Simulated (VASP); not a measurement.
Write the native input for VASP 6.6.1 that does the following.

- Task: single point
- Functional: PBE
- Potentials or basis: VASP PAW PBE potentials, release 64 (Co, Pt, O)
- Cutoff: 520 eV
- k mesh: 18 × 18 × 18
- Occupations: gaussian, width 0.1 eV
- Spin: no spin polarisation
- Dipole correction: no
- Further INCAR settings: ALGO = Normal; EDIFF = 1e-06; NBANDS = 24

The structure of CoPtO2 lies in POSCAR:

```
CoPtO2
1.0
    1.3914200590      0.8033367456      5.8969161608
   -1.3914200590      0.8033367456      5.8969161608
    0.0000000000     -1.6066734912      5.8969161608
Co Pt O
1 1 2
Direct
    0.5000000000      0.5000000000      0.5000000000
    0.0000000000      0.0000000000      0.0000000000
    0.8882300223      0.8882300223      0.8882300223
    0.1117699777      0.1117699777      0.1117699777
```

The input as run:

INCAR

```
SYSTEM = CoPtO2
PREC = Accurate ; ENCUT = 520
EDIFF = 1E-6 ; ISMEAR = 0
SIGMA = 0.1 ; LREAL = .FALSE.
LASPH = .TRUE. ; NELM = 100
ALGO = Normal ; ISIF = 2
LWAVE = .FALSE. ; LCHARG = .FALSE.
GGA = PE ; NBANDS = 24
```

KPOINTS

```
Automatic mesh
0
G
  18 18 18
  0 0 0
```

Potentials or basis: VASP PAW PBE potentials, release 64 (Co, Pt, O).

Run with:

```sh
$ cat potpaw_PBE.64/Co/POTCAR potpaw_PBE.64/Pt/POTCAR potpaw_PBE.64/O/POTCAR > POTCAR
$ mpirun -np 1 vasp_std > vasp.out
```

Results of the run:

- Pressure: 16.5 GPa
- Largest force: 0.014 eV/Å
- Band gap on the k mesh: zero (an odd number of electrons rules out a gap without spin polarisation)

Caveat: the cell stands under pressure; spin-orbit coupling is left out, which moves the levels of the heavy elements; an odd number of electrons without spin polarisation forces a metal; a magnetic or distorted state may lie lower; the run has no spin polarisation; semilocal functionals often make such compounds metallic where correlation or magnetic order opens a gap, which also shifts bond lengths.

Wall time 41 min on 1 thread of AMD EPYC 7R13 Processor (Zen 3) (shared host), peak memory 0.74 GiB.
